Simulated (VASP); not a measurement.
Here is a VASP 6.6.1 calculation.

INCAR

```
PREC = Accurate
ENCUT = 650
EDIFF = 1E-6
ISMEAR = -1
SIGMA = 0.15
LREAL = F
LASPH = T
NELM = 120
ALGO = Normal
ISIF = 2
LWAVE = F
LCHARG = F
GGA = PE
IVDW = 12
NBANDS = 32
GGA_COMPAT = F
```

The input KPOINTS:

```
Automatic mesh
0
Gamma
  2 3 2
```

POSCAR

```
LiBe16
1.0
   -2.2900000000     -3.9663960000      0.0000000000
    3.4350000000     -1.9831980000      0.0000000000
    0.0000000000      0.0000000000      7.1768600000
Be Li
16 1
Direct
    1.0376991744      0.6123816913     -0.0570583793
    0.5919227642      0.4915292955      0.0282017484
    0.6905130305      0.4253492984      0.5236551918
    0.3954584303      0.4283259987      0.7736809691
    0.5132513728     -0.0392589101     -0.1378318652
    0.4547445898      1.2084032345      0.3019426323
    0.4575430073     -0.0686248947      0.5419779681
    0.1905466600      0.8716308155      0.7371608196
    0.2120148211      0.1910375372      0.0296647838
    0.0012251667      0.2560715085      0.2503601854
    0.1285694504      0.5281583818      0.4649387058
   -0.1394844331      0.2333859238      0.7797839166
   -0.2501870653     -0.0133415952      0.0958497170
    0.7244677009      0.7015810873      0.3188023732
   -0.0167597391      0.0017526048      0.4857556090
    0.8073747939      0.7393270096      0.7458414961
    0.2092354742      0.7544830381      0.2483258695
```

Potentials or basis: VASP PAW PBE potentials, release 64 (Be, Li_sv).

The run is started by

```bash
$ cat potpaw_PBE.64/Be/POTCAR potpaw_PBE.64/Li_sv/POTCAR > POTCAR
$ mpirun -np 1 vasp_std > vasp.out
```

Task: What does it give for the band gap on the k mesh?

Result: Zero (an odd number of electrons rules out a gap without spin polarisation).

Task: Estimate the dispersion energy per atom.

Result: -0.370 eV.

Forces in eV/Å, atoms in the order of the input:
```
Be   0.148 -1.661  2.605
Be  -0.168 -0.296  0.627
Be  -0.515  0.956  0.890
Be  -0.240  0.595 -0.680
Be   0.768  0.482  1.901
Be   0.375 -1.159 -0.550
Be  -0.814 -0.882  0.105
Be   1.560  0.730 -0.932
Be  -1.834  0.108 -1.261
Be   1.857  0.942  0.532
Be  -1.492 -0.001  3.093
Be   0.042 -0.799 -0.418
Be  -0.014  0.216 -1.418
Be   0.903  0.094 -1.396
Be   0.262  0.163  1.791
Be  -0.939  1.845 -2.288
Li   0.101 -1.332 -2.602
```

Caveat: the k points lie up to 0.69 Å⁻¹ apart, too coarse for converged energies and pressures of a metal.

Run time: the PBE+D3(BJ) single point behind this (17 atoms in its input) took 57 s of wall time on one MPI rank of Intel Xeon (Emerald Rapids). The host was shared with other jobs.
